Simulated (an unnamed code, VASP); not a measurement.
# One calculation of Cd2TeO3, two programs

Contents of INCAR:

```
ALGO = Normal
EDIFF = 1E-7
ENCUT = 520
GGA = PE
ISIF = 2
ISMEAR = 0
LASPH = True
LCHARG = False
LREAL = False
LWAVE = False
NBANDS = 33
NELM = 60
PREC = Accurate
SIGMA = 0.1
```

The input KPOINTS:

```
k-points
0
Gamma
  6 6 2
```

File POSCAR:

```
Cd2TeO3
1.0
    4.0583960100      0.0000000000      0.0000000000
   -2.0291980100      3.5146740500      0.0000000000
    0.0000000000      0.0000000000      8.0626260000
Cd Te O
2 1 3
Direct
    0.0000000000      0.0000000000      0.2450700000
    0.0000000000      0.0000000000      0.7549300000
    0.3333333300      0.6666666700      0.0000000000
    0.3333333300      0.6666666700      0.5000000000
    0.6666666700      0.3333333300      0.0000000000
    0.6666666700      0.3333333300      0.5000000000
```

Input for the unnamed code:

```yaml
crystal:
  lattice:
    - [4.05839601, 0.0, 0.0]
    - [-2.02919801, 3.51467405, 0.0]
    - [0.0, 0.0, 8.062626]
  atoms:
    - { symbol: Cd, position: [0.0, 0.0, 0.24507] }
    - { symbol: Cd, position: [0.0, 0.0, 0.75493] }
    - { symbol: Te, position: [0.33333333, 0.66666667, 0.0] }
    - { symbol: O, position: [0.33333333, 0.66666667, 0.5] }
    - { symbol: O, position: [0.66666667, 0.33333333, 0.0] }
    - { symbol: O, position: [0.66666667, 0.33333333, 0.5] }
basis:
  ecutwfc: 420
kpoints:
  mp_grid: { grid: [6, 6, 2] }
hamiltonian:
  xc: pbe
scf:
  occupations: { method: gaussian, width: 0.1 }
  lower_state_search: "off"
output:
  forces: true
  stress: true
  eigenvalues: true
```

Change from the starting cell: species swapped into the Eu2Ge3Au type (P-6m2, No. 187).

Alike in both runs: task single point; functional PBE; k mesh 6 × 6 × 2; occupations gaussian, width 0.1 eV; no spin polarisation.

|  | VASP | unnamed code |
| --- | --- | --- |
| version | VASP 6.6.1 | unnamed code |
| potentials or method | VASP PAW PBE potentials, release 64 (Cd, Te, O) | scalar-relativistic, plane waves, PAW |
| plane-wave cutoff (eV) | 520 | 420 |
| valence electrons in the cell | 48 | 74 |

The unnamed code gave:

```
gap on the k mesh at the Fermi level (eV)                     : none
pressure (GPa)                                                : -6.3
traceless stress, the component that is largest in VASP (GPa) : -1.81
rms of the force components (eV/Å)                            : 0.648
```

Question: What did VASP give for the same quantities?

Answer: gap on the k mesh at the Fermi level (eV): none; pressure (GPa): -6.3; traceless stress, the component that is largest in VASP (GPa): -1.71; rms of the force components (eV/Å): 0.651.

Atom by atom the forces differ by 0.003 eV/Å (rms over components). A gap of «none» marks a metal or a gap that the smearing closes. VASP's potentials hold 48 valence electrons a cell and the unnamed code's 74, so a difference there can come from the potentials and not from the codes.

The k mesh is coarse, so the values compare programs but aren't converged. Neither program's run includes spin-orbit coupling.

Cost of the runs:

|  | unnamed code | VASP |
| --- | --- | --- |
| wall time | 5.8 s | not given |
| run on | 1 thread | 1 core |
| processor | Intel Xeon at 2.7 GHz | Intel Xeon 8259CL |
| launch command | `dft run input.yaml --threads 1 --pin off --max-ram 2560MiB --backend cpu --events-out ev --progress --plain --runs-dir out` | `mpirun -np 1 vasp_std > vasp.out` |

Each run was timed once on a shared host, so it is rough. A run may also have computed things that aren't shown. The unnamed code was a development build.
